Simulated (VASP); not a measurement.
# Bi in VASP: notebook, part 2 of 2

VASP 6.6.1.

## 3. Single point, PBEsol

Contents of INCAR:

```
SYSTEM = Bi
PREC     = Accurate       ! precision mode
ENCUT    = 500            ! plane-wave cutoff, eV
EDIFF    = 1E-6           ! SCF threshold, eV
ISMEAR   = 0              ! smearing method
SIGMA    = 0.1            ! smearing width, eV
LREAL    = .False.        ! projectors in reciprocal space
LASPH    = .True.         ! aspherical terms in the spheres
NELM     = 120            ! most SCF steps
ALGO     = Normal         ! electronic algorithm
ISIF     = 2              ! what is computed and relaxed
LWAVE    = .False.        ! write WAVECAR
LCHARG   = .False.        ! write CHGCAR
GGA      = PS             ! functional
NBANDS   = 14             ! bands
GGA_COMPAT= .False.
```

Contents of KPOINTS:

```
regular mesh
0
Gamma
  16 16 16
  0 0 0
```

Contents of POSCAR:

```
Bi
1.0
    3.2203930208      0.0000000000      0.0000000000
    0.0000000000      3.2203930208      0.0000000000
    0.0000000000      0.0000000000      3.2203930208
Bi
1
Direct
    0.0000000000      0.0000000000      0.0000000000
```

Potentials or basis: VASP PAW PBE potentials, release 64 (Bi_d).

Launch:

```sh
> cat potpaw_PBE.64/Bi_d/POTCAR > POTCAR
> mpirun -np 1 vasp_std > vasp.out
```

OUTCAR:

```text
SYSTEM = Bi
   PREC = Accurate
   ENCUT = 500
   EDIFF = 1E-6
   ISMEAR = 0
   LREAL = .False.
   LASPH = .True.
   NELM = 120
   ISIF = 2
   GGA = PS

 ion  position               nearest neighbor table
   1  0.000  0.000  0.000-

  LATTYP: Found a simple cubic cell.
 ALAT       =     3.2203930208

  Lattice vectors:

 A1 = (   3.2203930208,   0.0000000000,   0.0000000000)
 A2 = (   0.0000000000,   3.2203930208,   0.0000000000)
 A3 = (   0.0000000000,   0.0000000000,   3.2203930208)

Analysis of symmetry for initial positions (statically):
=====================================================================
 Subroutine PRICEL returns:
 Original cell was already a primitive cell.

 Routine SETGRP: Setting up the symmetry group for a
 simple cubic supercell.

 Subroutine GETGRP returns: Found 48 space group operations
 (whereof 48 operations were pure point group operations)
 out of a pool of 48 trial point group operations.

The static configuration has the point symmetry O_h .

Analysis of symmetry for dynamics (positions and initial velocities):
=====================================================================
[... 161 lines left out ...]
 fundamental gap:      0.0079219518
 Fermi energy:         6.7373787713

 k-point     1 :       0.0000    0.0000    0.0000
  band No.  band energies     occupation
      1     -16.1757      2.00000
      2     -16.1757      2.00000
      3     -15.8184      2.00000
      4     -15.8184      2.00000
      5     -15.8184      2.00000
      6      -6.5668      2.00000
      7       9.9656      0.00000
      8       9.9656      0.00000
      9       9.9656      0.00000
     10      13.1419      0.00000
     11      14.6635      0.00000
     12      14.6635      0.00000
     13      23.8089      0.00000
     14      23.8089      0.00000
[... 377 lines left out ...]
      1     -16.1294      2.00000
      2     -15.9283      2.00000
      3     -15.9091      2.00000
      4     -15.8637      2.00000
      5     -15.8241      2.00000
      6      -4.3865      2.00000
      7       1.8105      2.00000
      8       9.9004      0.00000
      9      12.1697      0.00000
     10      14.6088      0.00000
     11      17.0485      0.00000
     12      17.2179      0.00000
     13      19.1561      0.00000
     14      19.4644      0.00000

 [... further k-points ...]
[... 5 lines left out ...]
  --------------------------------------------------------------------------------------
  -------------------------------------------------------------------------------------
  Total       -0.0025679     -0.0025679     -0.0025679     -0.0000000     -0.0000000     -0.0000000
  in kB       -0.1231858     -0.1231858     -0.1231858     -0.0000000     -0.0000000     -0.0000000
  external PRESSURE =      -0.1231858 kB  Pullay stress =       0.0000000 kB

 VOLUME and BASIS-vectors are now :
 -----------------------------------------------------------------------------
  energy-cutoff  :      500.00
  volume of cell :       33.40
      direct lattice vectors                 reciprocal lattice vectors
     3.220393021  0.000000000  0.000000000     0.310521105  0.000000000  0.000000000
     0.000000000  3.220393021  0.000000000     0.000000000  0.310521105  0.000000000
     0.000000000  0.000000000  3.220393021     0.000000000  0.000000000  0.310521105

 POSITION                                       TOTAL-FORCE (eV/Angst)
 -----------------------------------------------------------------------------------
      0.00000      0.00000      0.00000         0.000000      0.000000      0.000000
 -----------------------------------------------------------------------------------
    total drift:                                0.000000     -0.000000      0.000000

  FREE ENERGIE OF THE ION-ELECTRON SYSTEM (eV)
  ---------------------------------------------------
  free  energy   TOTEN  =        -4.2729065054 eV

  energy  without entropy=       -4.2700548563  energy(sigma->0) =       -4.27148068
```

OSZICAR:

```text
N       E                     dE             d eps       ncg     rms          rms(c)
DAV:   1     0.112188159467E+03    0.11219E+03   -0.75400E+03  4688   0.117E+03
DAV:   2     0.237186723759E+01   -0.10982E+03   -0.10615E+03  5010   0.326E+02
DAV:   3    -0.411491296122E+01   -0.64868E+01   -0.64604E+01  5838   0.793E+01
DAV:   4    -0.427195537674E+01   -0.15704E+00   -0.15701E+00  6016   0.132E+01
DAV:   5    -0.427850215312E+01   -0.65468E-02   -0.65467E-02  6662   0.242E+00    0.599E-01
DAV:   6    -0.427409723356E+01    0.44049E-02   -0.76595E-03  6402   0.125E+00    0.341E-01
DAV:   7    -0.427293757866E+01    0.11597E-02   -0.41142E-03  6300   0.966E-01    0.829E-02
DAV:   8    -0.427290919008E+01    0.28389E-04   -0.45177E-04  6098   0.314E-01    0.665E-03
DAV:   9    -0.427290733060E+01    0.18595E-05   -0.11797E-05  6434   0.447E-02    0.393E-03
DAV:  10    -0.427290650543E+01    0.82517E-06   -0.94254E-07  4612   0.114E-02
   1 F= -.42729065E+01 E0= -.42714807E+01  d E =-.285165E-02
```

Wall time 21 s (1 thread of Intel Xeon 8481C, shared host); peak memory 0.18 GiB.

What came out:

```yaml
Free_energy: -4.2729 eV
Pressure: 0.0 GPa
Band_gap_on_the_k_mesh: zero (an odd number of electrons rules out a gap without spin polarisation)
```

Levels at points of the mesh, in eV from the Fermi level:
```
           k point  band 5  band 6  band 7  band 8  band 9  band 10
(0.00, 0.00, 0.00)  -22.56  -13.30    3.23    3.23    3.23     6.40
(0.50, 0.00, 0.00)  -22.55  -11.32   -5.14    5.19    5.19     9.73
(0.50, 0.50, 0.00)  -22.43   -9.35   -3.21   -3.21    2.64     7.25
(0.50, 0.50, 0.50)  -22.42   -7.35   -1.39   -1.39   -1.39     5.38
```

Caveat: the PAW data sets were made with another functional, which shifts forces and pressure a little; spin-orbit coupling is left out, which moves the levels of the heavy elements.

## 4. Relaxation of cell and atoms, PBEsol

This run uses another cell than the first one, of 35.94 Å³/atom.

Contents of INCAR:

```
PREC = Accurate ; ENCUT = 500
EDIFF = 1E-7 ; ISMEAR = 0
SIGMA = 0.1 ; LREAL = F
LASPH = T ; NELM = 120
ALGO = Normal ; ISIF = 3
LWAVE = F ; LCHARG = F
GGA = PS ; IBRION = 2
NSW = 100 ; EDIFFG = -0.01
GGA_COMPAT = F ; NELMIN = 4
```

Contents of KPOINTS:

```
Automatic mesh
0
Gamma
  16 16 16
```

Contents of POSCAR:

```
Bi
1.0
    3.3001773526      0.0000000000      0.0000000000
    0.0000000000      3.3001773526      0.0000000000
    0.0000000000      0.0000000000      3.3001773526
Bi
1
Direct
    0.0000000000      0.0000000000      0.0000000000
```

Launch:

```sh
> cat potpaw_PBE.64/Bi_d/POTCAR > POTCAR
> mpirun -np 1 vasp_std > vasp.out
```

It took 50 s on 1 thread of Intel Xeon 8481C, shared host; peak memory 0.19 GiB.

The run converged. Its results:

- Free energy: -4.2741 eV
- Relaxed volume: 33.35 Å³/atom
- Relaxed cell: a = 3.219 Å, b = 3.219 Å, c = 3.219 Å, α = 90.00°, β = 90.00°, γ = 90.00°
- Space group after relaxing (to 0.1 Å): Pm-3m (No. 221)
- Energy gained by relaxing: 29.1 meV/atom
- Ionic steps: 3
- Pressure after relaxing: 0.0 GPa
- Band gap on the k mesh: zero (an odd number of electrons rules out a gap without spin polarisation)

Step by step:
```csv
step,energy change (eV),largest force (eV/Å),pressure (GPa),volume (Å³)
1,0.0000,0.0000,-3.34,35.94
2,-0.0217,0.0000,2.09,32.18
3,-0.0291,0.0000,-0.01,33.35
```

Final structure:
```yaml
crystal:
  lattice:
    - [3.21894, 0.00000, 0.00000]
    - [0.00000, 3.21894, 0.00000]
    - [0.00000, 0.00000, 3.21894]
  atoms:
    - { symbol: Bi, position: [0.00000, 0.00000, 0.00000] }
```

Levels at points of the mesh, in eV from the Fermi level:
| k point | band 5 | band 6 | band 7 | band 8 | band 9 | band 10 |
| --- | --- | --- | --- | --- | --- | --- |
| (0.00, 0.00, 0.00) | -22.56 | -13.31 | 3.23 | 3.23 | 3.23 | 6.41 |
| (0.50, 0.00, 0.00) | -22.55 | -11.32 | -5.15 | 5.20 | 5.20 | 9.73 |
| (0.50, 0.50, 0.00) | -22.43 | -9.35 | -3.21 | -3.21 | 2.63 | 7.27 |
| (0.50, 0.50, 0.50) | -22.42 | -7.34 | -1.39 | -1.39 | -1.39 | 5.38 |

Caveat: the PAW data sets were made with another functional, which shifts forces and pressure a little; spin-orbit coupling is left out, which moves the levels of the heavy elements.

## 5. Summary

```csv
task,cell,k mesh,gap on the mesh (eV),pressure (GPa)
single point,"a = 3.222 Å, angles 90.1°, 1 atom",18 × 18 × 18,none,0.0
single point,"a = 3.220 Å, 1 atom",16 × 16 × 16,none,0.0
relaxation of cell and atoms,"relaxed from a = 3.300 Å, 1 atom",16 × 16 × 16,none,0.0
```

Alike in all rows: level PBEsol; potentials or basis VASP PAW PBE potentials, release 64 (Bi_d); no spin polarisation; cutoff (eV) 500; smearing gaussian 0.1 eV.

Caveats: the PAW data sets were made with another functional, which shifts forces and pressure a little; spin-orbit coupling is left out, which moves the levels of the heavy elements.

Absolute energies hang on the potentials; compare differences alone.

The gap in the log of VASP goes by the Fermi energy; the results here count the filled bands.